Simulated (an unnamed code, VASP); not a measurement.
# Al5Cu: VASP beside the unnamed code

```
Al Cu
1.0
     2.46647   -1.42326    0.02478
     2.46647    1.42326    0.02478
    -1.84020    0.00000   13.35513
Al Cu
5 1
Direct
  0.30190 0.30190 0.65031
  0.41478 0.41478 0.00138
  0.19992 0.19992 0.34874
  0.69053 0.69053 0.82382
  0.80751 0.80751 0.17637
  0.58491 0.58491 0.49938
```

Change from the starting cell: the structure that the rattled cell fell into.

Alike in both runs: functional PBE; k mesh 16 × 16 × 4; occupations gaussian, width 0.1 eV; no spin polarisation.

The unnamed code relaxed the structure, and its values are those at the end. VASP's run is a single point on that final structure, the one shown.

|  | VASP | unnamed code |
| --- | --- | --- |
| version | VASP 6.6.1 | unnamed code |
| potentials or method | VASP PAW PBE potentials, release 64 (Al, Cu), cutoff 520 eV | scalar-relativistic, plane waves, PAW |
| valence electrons in the cell | 26 | 34 |

|  | VASP | unnamed code | unnamed code less VASP |
| --- | --- | --- | --- |
| gap on the k mesh at the Fermi level (eV) | none | none | - |
| pressure (GPa) | -0.5 | 0.0 | +0.51 |
| rms of the force components (eV/Å) | 0.005 | 0.001 | -0.0042 |

A gap of «none» marks a metal or a gap that the smearing closes. VASP's potentials hold 26 valence electrons a cell and the unnamed code's 34, so a difference there can come from the potentials and not from the codes.

How long it took:

- unnamed code: 114 s of wall time on 4 threads of an Arm Neoverse V2, started by `dft run input.yaml --threads 4 --pin off --max-ram 8192MiB --backend cpu --events-out ev --progress --plain --runs-dir out`.

Each run was timed once on a host shared with other jobs, which can slow it. The unnamed code's time covers its whole relaxation, of 7 steps. The unnamed code was a development build.
